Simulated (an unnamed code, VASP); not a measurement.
# NiO: VASP beside the unnamed code

```
CELL_PARAMETERS angstrom
0.00000 2.09131 2.09131
2.09131 0.00000 2.09131
2.09131 2.09131 0.00000
ATOMIC_POSITIONS crystal
Ni 0.00000 0.00000 0.00000
O 0.50000 0.50000 0.50000
```

Alike in both runs: task single point; functional PBEsol; k mesh 10 × 10 × 10; occupations gaussian, width 0.05 eV; non-collinear spin, spin-orbit coupling; Hubbard terms Ni d U = 7.2 eV.

```csv
,VASP,unnamed code
version,VASP 6.6.1,unnamed code
potentials or method,"VASP PAW PBE potentials, release 64 (Ni, O)","plane waves, PAW"
plane-wave cutoff (eV),600,420
valence electrons in the cell,16,24
```

```csv
,VASP,unnamed code,unnamed code less VASP
pressure (GPa),-9.7,3.7,+13.34
net moment per atom (μB),1.00,1.00,-0.001
```

VASP's potentials were made for PBE, not for PBEsol. The programs project onto different local orbitals, so the same U acts differently, and such runs can settle in different states. VASP's potentials hold 16 valence electrons a cell and the unnamed code's 24, so a difference there can come from the potentials and not from the codes. The unnamed code's warnings: stress scf threshold loose.

How long it took:

|  | VASP | unnamed code |
| --- | --- | --- |
| wall time | not given | 22 s |
| run on | 1 core | 4 threads |
| processor | Intel Xeon 8259CL | Intel Xeon at 2.5 GHz (Skylake/Cascade Lake) |
| launch command | `mpirun -np 1 vasp_ncl > vasp.out` | `dft run input.yaml --threads 4 --pin off --max-ram 9216MiB --backend cpu --events-out ev --progress --plain --runs-dir out` |

Each run was timed once on a host shared with other jobs, which can slow it. A run may also have computed things that aren't shown. The unnamed code was a development build. These times show the scale of the cost.
